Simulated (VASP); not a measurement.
Input of a VASP 6.6.1 run:

File INCAR:

```
  PREC = Accurate
  ENCUT = 520
  EDIFF = 1E-6
  ISMEAR = 1
  SIGMA = 0.15
  LREAL = False
  LASPH = True
  NELM = 120
  ALGO = Normal
  ISIF = 2
  LWAVE = False
  LCHARG = False
  GGA = PE
  NBANDS = 29
  GGA_COMPAT = False
```

Contents of KPOINTS:

```
regular mesh
0
Gamma
  4 3 2
```

POSCAR

```
PbBr2F2
1.0
    4.2273240000      0.0410690000      0.0453920000
    0.0410690000      4.4420400000     -0.0391960000
    0.0824220000     -0.0711730000      7.5948810000
Pb F Br
1 2 2
Direct
    0.4768937231      0.0008931216      0.8465826979
    1.0566869746      1.0014903912      1.0192131098
    0.6706339864      0.4739313916      0.8495421847
    1.0836356638      0.6031081664      0.5217769755
    0.3935305378     -0.0928184027      0.4288402612
```

Potentials or basis: VASP PAW PBE potentials, release 64 (Pb_d, F, Br).

Run with:

```sh
$ cat potpaw_PBE.64/Pb_d/POTCAR potpaw_PBE.64/F/POTCAR potpaw_PBE.64/Br/POTCAR > POTCAR
$ mpirun -np 1 vasp_std > vasp.out
```

(1) What does it give for the pressure?

(2) Predict the band gap on the k mesh.

(3) What does it give for the largest force?

Results:

(1) 7.9 GPa.

(2) 2.25 eV.

(3) 7.672 eV/Å.

Caveat: the k points lie up to 0.47 Å⁻¹ apart; spin-orbit coupling is left out, which moves the levels of the heavy elements; forces of over 1 eV/Å act on the atoms, so gaps and moduli don't describe the material at rest.

Run time: the PBE single point behind this (5 atoms in its input) took 50 s (wall time) on one MPI rank of Intel Xeon 8481C. The host was shared with other jobs.
